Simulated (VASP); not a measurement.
Here is a VASP 6.6.1 calculation.

File POSCAR:

```
CoPtO2
1.0
    1.4251220000      2.4598010000     -0.0031300000
   -1.4364120000      2.4663190000     -0.0023070000
    0.0020390000     -1.6486150000      5.9990660000
Pt Co O
1 1 2
Direct
    0.8829160000      0.9763090000      0.9834750000
    0.5164760000      0.6051490000      0.5287060000
    0.0274840000      0.1181740000      0.3363050000
    0.9445070000      0.9421360000      0.6827600000
```

Contents of INCAR.step1:

```
SYSTEM = CoPtO2
  PREC = Accurate
  ENCUT = 520
  EDIFF = 1E-7
  ISMEAR = -1
  SIGMA = 0.1
  LREAL = .FALSE.
  LASPH = .TRUE.
  NELM = 150
  ALGO = Normal
  ISIF = 2
  LWAVE = .FALSE.
  LCHARG = .TRUE.
  ISPIN = 2
  MAGMOM = -0.11 2.28 -0.12 -0.02
  LMAXMIX = 4
  LDAU = .TRUE.
  LDAUTYPE = 1
  LDAUL = -1 2 -1
  LDAUU = 0 5.68 0
  LDAUJ = 0 0.5 0
  LDAUPRINT = 1
  GGA = PE
  NBANDS = 28
```

KPOINTS.step1

```
Automatic mesh
0
Gamma
  7 7 3
  0.5 0.5 0.5
```

Contents of INCAR.step2:

```
SYSTEM = CoPtO2
  PREC = Accurate
  ENCUT = 520
  EDIFF = 1E-7
  ISMEAR = -5
  SIGMA = 0.1
  LREAL = .FALSE.
  LASPH = .TRUE.
  NELM = 150
  ALGO = Normal
  ISIF = 2
  LWAVE = .FALSE.
  LCHARG = .FALSE.
  ISPIN = 2
  MAGMOM = -0.11 2.28 -0.12 -0.02
  LORBIT = 10
  LMAXMIX = 4
  LDAU = .TRUE.
  LDAUTYPE = 1
  LDAUL = -1 2 -1
  LDAUU = 0 5.68 0
  LDAUJ = 0 0.5 0
  LDAUPRINT = 1
  GGA = PE
  NBANDS = 28
  NEDOS = 2001
  ICHARG = 11
```

KPOINTS.step2

```
Automatic mesh
0
G
  11 11 5
  0 0 0
```

Potentials or basis: VASP PAW PBE potentials, release 64 (Pt, Co, O).

Command:

```console
$ cat potpaw_PBE.64/Pt/POTCAR potpaw_PBE.64/Co/POTCAR potpaw_PBE.64/O/POTCAR > POTCAR
$ cp INCAR.step1 INCAR
$ cp KPOINTS.step1 KPOINTS
$ mpirun -np 1 vasp_std > vasp.out
$ cp INCAR.step2 INCAR
$ cp KPOINTS.step2 KPOINTS
$ mpirun -np 1 vasp_std > vasp.out
```

**Question.** Predict the site moments.

**Answer.** Pt -0.14; Co +2.38; O -0.12, -0.02 μB.

**Question.** Predict the net moment.

**Answer.** 2.07 μB per cell.

Eigenvalues of the final occupation matrices:
```csv
site,spin,trace,eigenvalues
site 2 d,1,4.85,0.89 0.97 0.98 0.99 1.02
site 2 d,2,2.50,0.08 0.18 0.28 0.98 0.98
```

Caveat: the k points lie up to 0.37 Å⁻¹ apart; spin-orbit coupling is left out, which moves the levels of the heavy elements; a cell with one magnetic atom can't hold antiferromagnetic order, which such compounds often take. The state reached can hang on the start; a lower one may exist.

The VASP run behind this (4 atoms in its input) took 22 min (wall time) on one MPI rank of AMD EPYC 7R13 (Zen 3). The host was shared with other jobs.
